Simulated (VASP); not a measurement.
# Cl (Pm-3m) in VASP: a series of runs

Runs on Cl. Level: PBE. Tasks: single point, relaxation of cell and atoms.

Everything below comes from runs of VASP 6.6.1. Logs are shortened: lines on timing, memory, paths and dates and some standing lists are left out, and cuts for length are marked.

### Step 1. The cell of the first run

It takes space group Pm-3m (No. 221, cubic). Conventional cell: a = 2.907 Å, b = 2.907 Å, c = 2.907 Å, α = 90.00°, β = 90.00°, γ = 90.00°. Cl (site symmetry m-3m) has 6 Cl at 2.91 Å within 3.8 Å.

### Step 2. Single point, PBE (24.58 Å³/atom)

Input file INCAR:

```
SYSTEM = Cl
PREC = Accurate
ENCUT = 520
EDIFF = 1E-6
ISMEAR = -1
SIGMA = 0.05
LREAL = .FALSE.
LASPH = .TRUE.
NELM = 80
ALGO = Normal
ISIF = 2
LWAVE = .FALSE.
LCHARG = .FALSE.
GGA = PE
NBANDS = 10
```

Input file KPOINTS:

```
Automatic mesh
0
G
  18 18 18
  0 0 0
```

Input file POSCAR:

```
Cl
1.0
    2.9073588998      0.0000000000      0.0000000000
    0.0000000000      2.9073588998      0.0000000000
    0.0000000000      0.0000000000      2.9073588998
Cl
1
Direct
    0.0000000000      0.0000000000      0.0000000000
```

Potentials or basis: VASP PAW PBE potentials, release 64 (Cl).

On the command line:

```sh
$ cat potpaw_PBE.64/Cl/POTCAR > POTCAR
$ mpirun -np 1 vasp_std > vasp.out
```

OUTCAR:

```text
SYSTEM = Cl
   PREC = Accurate
   ENCUT = 520
   EDIFF = 1E-6
   ISMEAR = -1
   LREAL = .FALSE.
   LASPH = .TRUE.
   NELM = 80
   ISIF = 2
   GGA = PE

 ion  position               nearest neighbor table
   1  0.000  0.000  0.000-

  LATTYP: Found a simple cubic cell.
 ALAT       =     2.9073588998

  Lattice vectors:

 A1 = (   2.9073588998,   0.0000000000,   0.0000000000)
 A2 = (   0.0000000000,   2.9073588998,   0.0000000000)
 A3 = (   0.0000000000,   0.0000000000,   2.9073588998)

Analysis of symmetry for initial positions (statically):
=====================================================================
 Subroutine PRICEL returns:
 Original cell was already a primitive cell.

 Routine SETGRP: Setting up the symmetry group for a
 simple cubic supercell.

 Subroutine GETGRP returns: Found 48 space group operations
 (whereof 48 operations were pure point group operations)
 out of a pool of 48 trial point group operations.

The static configuration has the point symmetry O_h .

Analysis of symmetry for dynamics (positions and initial velocities):
=====================================================================
 Subroutine PRICEL returns:
 Original cell was already a primitive cell.

 Routine SETGRP: Setting up the symmetry group for a
 simple cubic supercell.

 Subroutine GETGRP returns: Found 48 space group operations
 (whereof 48 operations were pure point group operations)
 out of a pool of 48 trial point group operations.

The dynamic configuration has the point symmetry O_h .

 Subroutine INISYM returns: Found 48 space group operations
 (whereof 48 operations are pure point group operations),
 and found     1 'primitive' translations

----------------------------------------------------------------------------------------

                                     Primitive cell

  volume of cell :      24.5751

  direct lattice vectors                    reciprocal lattice vectors
     2.907358900  0.000000000  0.000000000     0.343954783  0.000000000  0.000000000
     0.000000000  2.907358900  0.000000000     0.000000000  0.343954783  0.000000000
     0.000000000  0.000000000  2.907358900     0.000000000  0.000000000  0.343954783

  length of vectors
     2.907358900  2.907358900  2.907358900     0.343954783  0.343954783  0.343954783

  position of ions in fractional coordinates (direct lattice)
     0.000000000  0.000000000  0.000000000

  ion indices of the primitive-cell ions
   primitive index   ion index
                 1           1

----------------------------------------------------------------------------------------

 KPOINTS: Automatic mesh

Automatic generation of k-mesh.
 Grid dimensions read from file:
 generate k-points for:   18   18   18

 Generating k-lattice:

  Cartesian coordinates                     Fractional coordinates (reciprocal lattice)
     0.019108599  0.000000000  0.000000000     0.055555556  0.000000000  0.000000000
     0.000000000  0.019108599  0.000000000     0.000000000  0.055555556  0.000000000
     0.000000000  0.000000000  0.019108599     0.000000000  0.000000000  0.055555556

  Length of vectors
     0.019108599  0.019108599  0.019108599

  Shift w.r.t. Gamma in fractional coordinates (k-lattice)
     0.000000000  0.000000000  0.000000000

 Subroutine IBZKPT returns following result:
 ===========================================

 Found    220 irreducible k-points:

 Following reciprocal coordinates:
            Coordinates               Weight
  0.000000  0.000000  0.000000      1.000000
  0.055556  0.000000  0.000000      6.000000
  0.111111  0.000000  0.000000      6.000000
  0.166667  0.000000  0.000000      6.000000
  0.222222  0.000000  0.000000      6.000000
  0.277778  0.000000  0.000000      6.000000
[... 16 lines left out ...]
  0.277778  0.111111  0.000000     24.000000
  0.333333  0.111111  0.000000     24.000000
 [... further k-points ...]
   k-points           NKPTS =    220   k-points in BZ     NKDIM =    220   number of bands    NBANDS=     10
   number of dos      NEDOS =    301   number of ions     NIONS =      1
   total plane-waves  NPLWV =  13824
   dimension x,y,z NGX =    24 NGY =   24 NGZ =   24
   dimension x,y,z NGXF=    48 NGYF=   48 NGZF=   48
   ions per type =               1
   NGX,Y,Z   is equivalent  to a cutoff of  13.72, 13.72, 13.72 a.u.
   NGXF,Y,Z  is equivalent  to a cutoff of  27.45, 27.45, 27.45 a.u.
 SYSTEM =  Cl
   PREC   = accura    normal or accurate (medium, high low for compatibility)
   ISTART =      0    job   : 0-new  1-cont  2-samecut
   ICHARG =      2    charge: 1-file 2-atom 10-const
   ISPIN  =      1    spin polarized calculation?
   LNONCOLLINEAR =      F non collinear calculations
   LSORBIT =      F    spin-orbit coupling
   LASPH  =      T    aspherical Exc in radial PAW
   ENCUT  =  520.0 eV  38.22 Ry    6.18 a.u.   5.41  5.41  5.41*2*pi/ulx,y,z
   NELM   =     80;   NELMIN=  2; NELMDL= -5     # of ELM steps
   EDIFF  = 0.1E-05   stopping-criterion for ELM
   LREAL  =      F    real-space projection
   EDIFFG = 0.1E-04   stopping-criterion for IOM
   NSW    =      0    number of steps for IOM
   IBRION =     -1    ionic relax: 0-MD 1-quasi-New 2-CG
   NFREE  =      0    steps in history (QN), initial steepest desc. (CG)
   ISIF   =      2    stress and relaxation
   ISYM   =      2    0-nonsym 1-usesym 2-fastsym
   POTIM  = 0.5000    time-step for ionic-motion
   TEBEG  =    0.0;   TEEND  =   0.0 temperature during run
   PSTRESS=    0.0 pullay stress
   NELECT =       7.0000    total number of electrons
   NUPDOWN=      -1.0000    fix difference up-down
   EMIN   =  10.00;   EMAX   =-10.00  energy-range for DOS
   EFERMI =   0.00;   METHOD = LEGACY
   ISMEAR =    -1;   SIGMA  =   0.05  broadening in eV -4-tet -1-fermi 0-gaus
   EFERMI_NEDOS =   21; number of points for ismear=-14 and -15
   IALGO  =     38    algorithm
   IMIX   =      4    mixing-type and parameters
     AMIX     =   0.40;   BMIX     =  1.00
     AMIX_MAG =   1.60;   BMIX_MAG =  1.00
  volume/ion in A,a.u.               =      24.58       165.84
  Fermi-wavevector in a.u.,A,eV,Ry     =   1.077148  2.035515 15.786141  1.160249
  Thomas-Fermi vector in A             =   2.213052
   LORBIT       =      0    0 simple, 1 ext, 2 COOP (PROOUT), +10 PAW based schemes
   GGA     = PE    functional components
   LHFCALC =     F    Hartree Fock is set to
   AEXX    =    0.0000 exact exchange contribution
   IVDW    =     0    specifies the selected vdW correction
   LEPSILON=     F    determine dielectric tensor
   LRPA    =     F    only Hartree local field effects (RPA)
 non-spin polarized calculation
  energy-cutoff  :      520.00
  volume of cell :       24.58
 maximum number of plane-waves:       691
 NGX is ok and might be reduce to    24
   NGX = 11   NGY = 11   NGZ = 11

 number of electron       7.0000001 magnetization

 Free energy of the ion-electron system (eV)
  ---------------------------------------------------
  ext. energy  EPLUGINS =         0.00000000
  ---------------------------------------------------
  free energy    TOTEN  =        -1.17254909 eV

  energy without entropy =       -1.16066199  energy(sigma->0) =       -1.16660554

 E-fermi :   0.8288     XC(G=0):  -8.6698

 val. band max:        0.8068796152   @ k =   0.3333   0.2778   0.1111
 cond. band min:       0.8315427868   @ k =   0.1111   0.1111   0.0000
 fundamental gap:      0.0246631716
 Fermi energy:         0.8288253128

 k-point     1 :       0.0000    0.0000    0.0000
  band No.  band energies     occupation
      1     -14.5840      2.00000
      2       0.7144      1.81599
      3       0.7144      1.81599
      4       0.7144      1.81599
      5       8.9106      0.00000
      6      11.2710      0.00000
      7      11.2710      0.00000
      8      21.2561      0.00000
      9      21.2561      0.00000
     10      21.2561      0.00000

 k-point     2 :       0.0556    0.0000    0.0000
  band No.  band energies     occupation
      1     -14.5590      2.00000
      2       0.5180      1.99602
      3       0.7295      1.75863
      4       0.7295      1.75863
      5       9.0335      0.00000
      6      11.3056      0.00000
      7      11.4564      0.00000
      8      20.8955      0.00000
      9      20.8955      0.00000
     10      21.2745      0.00000

 k-point     3 :       0.1111    0.0000    0.0000
  band No.  band energies     occupation
      1     -14.4857      2.00000
      2      -0.0044      2.00000
      3       0.7733      1.50435
      4       0.7733      1.50435
      5       9.3336      0.00000
      6      11.4074      0.00000
      7      12.0012      0.00000
      8      20.0930      0.00000
      9      20.0930      0.00000
     10      21.3277      0.00000

 k-point     4 :       0.1667    0.0000    0.0000
  band No.  band energies     occupation
      1     -14.3695      2.00000
      2      -0.7137      2.00000
      3       0.8416      0.87247
      4       0.8416      0.87247
      5       9.7087      0.00000
      6      11.5708      0.00000
      7      12.8234      0.00000
      8      19.1762      0.00000
      9      19.1762      0.00000
     10      21.4109      0.00000

 k-point     5 :       0.2222    0.0000    0.0000
  band No.  band energies     occupation
      1     -14.2201      2.00000
      2      -1.4839      2.00000
      3       0.9276      0.24376
      4       0.9276      0.24376
      5      10.1237      0.00000
      6      11.7851      0.00000
      7      13.7290      0.00000
      8      18.2907      0.00000
      9      18.2907      0.00000
     10      21.5160      0.00000

 k-point     6 :       0.2778    0.0000    0.0000
  band No.  band energies     occupation
      1     -14.0514      2.00000
      2      -2.2246      2.00000
      3       1.0218      0.04130
      4       1.0218      0.04130
      5      10.5821      0.00000
      6      12.0335      0.00000
      7      14.4391      0.00000
      8      17.5041      0.00000
      9      17.5041      0.00000
     10      21.6329      0.00000
[... 183 lines left out ...]
 k-point    21 :       0.1667    0.1111    0.0000
  band No.  band energies     occupation
      1     -14.2724      2.00000
      2      -0.6405      2.00000
      3       0.1541      2.00000
      4       0.8991      0.39413
      5      10.1201      0.00000
      6      12.1009      0.00000
      7      13.0589      0.00000
      8      18.0388      0.00000
      9      19.1964      0.00000
     10      20.4747      0.00000

 k-point    22 :       0.2222    0.1111    0.0000
  band No.  band energies     occupation
      1     -14.1238      2.00000
      2      -1.4004      2.00000
      3       0.2546      1.99998
      4       0.9840      0.08593
      5      10.4991      0.00000
      6      12.3164      0.00000
      7      13.8600      0.00000
      8      17.3146      0.00000
      9      18.3689      0.00000
     10      20.5667      0.00000

 k-point    23 :       0.2778    0.1111    0.0000
  band No.  band energies     occupation
      1     -13.9561      2.00000
      2      -2.1337      2.00000
      3       0.3670      1.99981
      4       1.0771      0.01386
      5      10.9020      0.00000
      6      12.5407      0.00000
      7      14.3186      0.00000
      8      16.9598      0.00000
      9      17.6064      0.00000
     10      20.6990      0.00000

 k-point    24 :       0.3333    0.1111    0.0000
  band No.  band energies     occupation
      1     -13.7883      2.00000
      2      -2.7746      2.00000
      3       0.4771      1.99824
      4       1.1673      0.00230
      5      11.3307      0.00000
      6      12.7559      0.00000
      7      14.2167      0.00000
      8      16.9336      0.00000
      9      16.9706      0.00000
     10      20.8366      0.00000

 [... further k-points ...]

------------------------ aborting loop because EDIFF is reached ----------------------------------------

  FORCE on cell =-STRESS in cart. coord.  units (eV):
  Direction    XX          YY          ZZ          XY          YZ          ZX
  --------------------------------------------------------------------------------------
  -------------------------------------------------------------------------------------
  Total       -0.2339888     -0.2339888     -0.2339888     -0.0000000      0.0000000     -0.0000000
  in kB      -15.2549123    -15.2549123    -15.2549123     -0.0000000      0.0000000     -0.0000000
  external PRESSURE =     -15.2549123 kB  Pullay stress =       0.0000000 kB

 VOLUME and BASIS-vectors are now :
 -----------------------------------------------------------------------------
  energy-cutoff  :      520.00
  volume of cell :       24.58
      direct lattice vectors                 reciprocal lattice vectors
     2.907358900  0.000000000  0.000000000     0.343954783  0.000000000  0.000000000
     0.000000000  2.907358900  0.000000000     0.000000000  0.343954783  0.000000000
     0.000000000  0.000000000  2.907358900     0.000000000  0.000000000  0.343954783

 POSITION                                       TOTAL-FORCE (eV/Angst)
 -----------------------------------------------------------------------------------
      0.00000      0.00000      0.00000         0.000000      0.000000      0.000000
 -----------------------------------------------------------------------------------
    total drift:                                0.000000      0.000000      0.000000

  FREE ENERGIE OF THE ION-ELECTRON SYSTEM (eV)
  ---------------------------------------------------
  free  energy   TOTEN  =        -1.1725490913 eV

  energy  without entropy=       -1.1606619880  energy(sigma->0) =       -1.16660554
```

It took 18 s on 1 thread of Oxide Virtual Turin-like, shared host; peak memory 0.13 GiB.

What came out:

| Property | Result |
| --- | --- |
| Free energy | -1.1725 eV |
| Pressure | -1.5 GPa |
| Band gap on the k mesh | zero (an odd number of electrons rules out a gap without spin polarisation) |

Levels at points of the mesh, in eV from the Fermi level:
```
           k point  band 2  band 3  band 4  band 5  band 6  band 7
(0.00, 0.00, 0.00)   -0.11   -0.11   -0.11    8.08   10.44   10.44
(0.50, 0.00, 0.00)   -4.63    0.43    0.43   11.54   11.92   13.08
(0.50, 0.50, 0.00)   -3.59   -3.59    0.91    6.89   13.49   16.48
(0.50, 0.50, 0.50)   -2.74   -2.74   -2.74    9.24    9.24    9.24
```

Caveat: an odd number of electrons without spin polarisation forces a metal; a magnetic or distorted state may lie lower.

### Step 3. Relaxation of cell and atoms, PBE

This run uses another cell than the first one, of 11.12 Å³/atom.

Input file INCAR:

```
SYSTEM = Cl
  PREC = Accurate
  ENCUT = 600
  EDIFF = 1E-6
  ISMEAR = -1
  SIGMA = 0.05
  LREAL = .FALSE.
  LASPH = .TRUE.
  NELM = 60
  ALGO = Normal
  ISIF = 3
  LWAVE = .FALSE.
  LCHARG = .FALSE.
  GGA = PE
  IBRION = 2
  NSW = 100
  EDIFFG = -0.005
```

Input file KPOINTS:

```
regular mesh
0
G
  18 18 18
  0 0 0
```

Input file POSCAR:

```
Cl
1.0
    2.2322827293      0.0000000000      0.0000000000
    0.0000000000      2.2322827293      0.0000000000
    0.0000000000      0.0000000000      2.2322827293
Cl
1
Direct
    0.0000000000      0.0000000000      0.0000000000
```

Potentials or basis: VASP PAW PBE potentials, release 64 (Cl).

On the command line:

```sh
$ cat potpaw_PBE.64/Cl/POTCAR > POTCAR
$ mpirun -np 1 vasp_std > vasp.out
```

It took 64 s on 1 thread of Oxide Virtual Turin-like, shared host; peak memory 0.09 GiB.

The run converged. Its results:

```
Free energy                           : -1.1706 eV
Relaxed volume                        : 23.39 Å³/atom
Relaxed cell                          : a = 2.860 Å, b = 2.860 Å, c = 2.860 Å, α = 90.00°, β = 90.00°, γ = 90.00°
Space group after relaxing (to 0.1 Å) : Pm-3m (No. 221)
Energy gained by relaxing             : 2904.8 meV/atom
Ionic steps                           : 24
Pressure after relaxing               : 0.0 GPa
Band gap on the k mesh                : zero (an odd number of electrons rules out a gap without spin polarisation)
```

The path:
| step | energy change (eV) | largest force (eV/Å) | pressure (GPa) | volume (Å³) |
| --- | --- | --- | --- | --- |
| 1 | 0.0000 | 0.0000 | 145.90 | 11.12 |
| 2 | -2.5802 | 0.0000 | -5.26 | 36.70 |
| 3 | -2.9000 | 0.0000 | 1.63 | 22.41 |
| 4 | -2.9007 | 0.0000 | -1.25 | 24.37 |
| 5 | -2.9047 | 0.0000 | -0.11 | 23.47 |
| 6 | -2.9045 | 0.0000 | 0.35 | 23.16 |
| 7 | -2.9045 | 0.0000 | 0.35 | 23.16 |
| 8 | -2.9045 | 0.0000 | 0.36 | 23.16 |
| 9 | -2.9045 | 0.0000 | 0.34 | 23.16 |
| 10 | -2.9045 | 0.0000 | 0.34 | 23.16 |
| 11 | -2.9045 | 0.0000 | 0.34 | 23.16 |
| 12 | -2.9045 | 0.0000 | 0.34 | 23.16 |
| 13 | -2.9045 | 0.0000 | 0.34 | 23.16 |
| 14 | -2.9045 | 0.0000 | 0.34 | 23.16 |
| 15 | -2.9045 | 0.0000 | 0.34 | 23.16 |
| 16 | -2.9045 | 0.0000 | 0.35 | 23.16 |
| 17 | -2.9045 | 0.0000 | 0.36 | 23.17 |
| 18 | -2.9046 | 0.0000 | 0.37 | 23.17 |
| 19 | -2.9046 | 0.0000 | 0.31 | 23.18 |
| 20 | -2.9046 | 0.0000 | 0.29 | 23.20 |
| 21 | -2.9047 | 0.0000 | 0.23 | 23.23 |
| 22 | -2.9047 | 0.0000 | 0.12 | 23.31 |
| 23 | -2.9047 | 0.0000 | -0.10 | 23.45 |
| 24 | -2.9048 | 0.0000 | 0.00 | 23.39 |

Final structure:
```yaml
crystal:
  lattice:
    - [2.85978, 0.00000, 0.00000]
    - [0.00000, 2.85978, 0.00000]
    - [0.00000, 0.00000, 2.85978]
  atoms:
    - { symbol: Cl, position: [0.00000, 0.00000, 0.00000] }
```

Levels at points of the mesh, in eV from the Fermi level:
```csv
k point,band 1,band 2,band 3,band 4,band 5,band 6,band 7
"(0.00, 0.00, 0.00)",-15.74,-0.13,-0.13,-0.13,8.21,10.28,10.28
"(0.50, 0.00, 0.00)",-14.65,-5.01,0.47,0.47,11.71,11.81,13.28
"(0.50, 0.50, 0.00)",-13.63,-3.88,-3.88,1.00,6.61,13.58,16.56
"(0.50, 0.50, 0.50)",-12.66,-2.95,-2.95,-2.95,9.04,9.04,9.04
```

Caveat: the volume moved by over 15 % at a fixed basis, so the end points are rough; an odd number of electrons without spin polarisation forces a metal; a magnetic or distorted state may lie lower.

The gap in the log of VASP goes by the Fermi energy; the results here count the filled bands.